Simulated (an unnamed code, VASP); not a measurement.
## One calculation of Al30Ga, two programs

```
Al Ga
1.0
     8.10000    0.00000    0.00000
     0.00000    8.10000    0.00000
     0.00000    0.00000    8.10000
Al Ga
30 1
Direct
  0.50155 0.99955 0.99831
  0.75141 0.25057 0.99791
  0.75150 0.99955 0.24734
  0.99947 0.99979 0.99958
  0.24800 0.25201 0.99912
  0.49829 0.49979 0.99730
  0.75144 0.74839 0.99843
  0.50230 0.25259 0.24672
  0.75219 0.49951 0.24656
  0.74856 0.24966 0.49849
  0.74928 0.99923 0.74891
  0.99962 0.49933 0.99959
  0.24784 0.74701 0.99941
  0.99846 0.25252 0.24887
  0.24694 0.49943 0.24743
  0.50168 0.74675 0.24668
  0.99819 0.99987 0.50125
  0.24635 0.25338 0.50224
  0.49802 0.50014 0.49817
  0.74908 0.74952 0.49813
  0.24739 0.99936 0.75172
  0.49746 0.24976 0.74854
  0.74964 0.49938 0.75024
  0.99888 0.74693 0.24854
  0.99710 0.49991 0.49833
  0.24570 0.74695 0.50242
  0.99813 0.25004 0.75179
  0.24597 0.49980 0.75277
  0.49721 0.74983 0.74899
  0.99832 0.74885 0.75239
  0.25480 0.00017 0.25521
```

Alike in both runs: functional PBE; k mesh 2 × 2 × 2; occupations gaussian, width 0.1 eV; no spin polarisation.

The unnamed code relaxed the structure, and its values are those at the end. VASP's run is a single point on that final structure, the one shown.

```csv
,VASP,unnamed code
version,VASP 6.6.1,unnamed code
potentials or method,"VASP PAW PBE potentials, release 64 (Al, Ga_d)","scalar-relativistic, plane waves, PAW"
plane-wave cutoff (eV),520,420
valence electrons in the cell,103,103
```

|  | VASP | unnamed code | unnamed code less VASP |
| --- | --- | --- | --- |
| rms of the force components (eV/Å) | 0.008 | 0.008 | -0.0003 |

The functional is the same, so the differences come from potentials, cutoffs and numerics.

The k mesh is coarse, so the values compare programs but aren't converged.

Time and hardware:

|  | unnamed code | VASP |
| --- | --- | --- |
| wall time | 27 s | not given |
| run on | 2 threads | 1 core |
| processor | Arm Neoverse V1 | AMD EPYC 9R45 (Zen 5) |
| launch command | `dft run input.yaml --threads 2 --pin off --max-ram 5120MiB --backend cpu --events-out ev --progress --plain --runs-dir out` | `mpirun -np 1 vasp_std > vasp.out` |

Each run was timed once on a shared host, so it is rough. The unnamed code's time covers its whole relaxation, of 3 steps. The unnamed code was a development build.
